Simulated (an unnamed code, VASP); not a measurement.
Si in VASP and in the unnamed code

The input INCAR:

```
PREC = Accurate
ENCUT = 500
EDIFF = 1E-6
ISMEAR = 0
SIGMA = 0.01
LREAL = F
LASPH = T
NELM = 120
ALGO = Normal
ISIF = 2
LWAVE = F
LCHARG = T
GGA = PE
LELF = T
LVHAR = T
NBANDS = 11
GGA_COMPAT = F
```

KPOINTS

```
Automatic mesh
0
Gamma
  12 12 12
```

POSCAR

```
Si
1.0
    0.0000000000      2.6880688316      2.6880688316
    2.6880688316      0.0000000000      2.6880688316
    2.6880688316      2.6880688316      0.0000000000
Si
2
Direct
    0.0000000000      0.0000000000      0.0000000000
    0.2500000000      0.2500000000      0.2500000000
```

Input for the unnamed code:

```yaml
crystal:
  lattice:
    - [0.0, 2.6880688316, 2.6880688316]
    - [2.6880688316, 0.0, 2.6880688316]
    - [2.6880688316, 2.6880688316, 0.0]
  atoms:
    - { symbol: Si, position: [0.0, 0.0, 0.0] }
    - { symbol: Si, position: [0.25, 0.25, 0.25] }
scf:
  occupations: { method: fixed }
output:
  forces: true
  stress: true
  eigenvalues: true
hamiltonian:
  xc: pbe
basis:
  ecutwfc: 500
kpoints:
  mp_grid: { grid: [12, 12, 12] }
```

Alike in both runs: task single point; functional PBE; k mesh 12 × 12 × 12; no spin polarisation.

|  | VASP | unnamed code |
| --- | --- | --- |
| version | VASP 6.6.1 | unnamed code |
| potentials or method | VASP PAW PBE potentials, release 64 (Si) | scalar-relativistic, plane waves, PAW |
| plane-wave cutoff (eV) | 500 | 500 |
| occupations | gaussian, width 0.01 eV | fixed |
| valence electrons in the cell | 8 | 8 |

VASP gave:

```
gap on the k mesh at the Fermi level (eV) : 0.52
least direct gap on the mesh (eV)         : 2.58
pressure (GPa)                            : 5.1
```

Problem. What did the unnamed code give for the same quantities?

Solution. gap on the k mesh at the Fermi level (eV): 0.51; least direct gap on the mesh (eV): 2.57; pressure (GPa): 5.2.

Cost of the runs:

|  | VASP | unnamed code |
| --- | --- | --- |
| wall time | not given | 2 s |
| run on | 1 core | 1 thread |
| processor | Intel Xeon 8259CL | Intel Xeon at 2.3 GHz |
| launch command | `mpirun -np 1 vasp_std > vasp.out` | `dft run input.yaml --threads 1 --pin off --max-ram 2867MiB --backend cpu --events-out ev --progress --plain --runs-dir out` |

Each run was timed once on a shared host, so it is rough. A time includes anything else that the run computed. The unnamed code was a development build. These times show the scale of the cost.
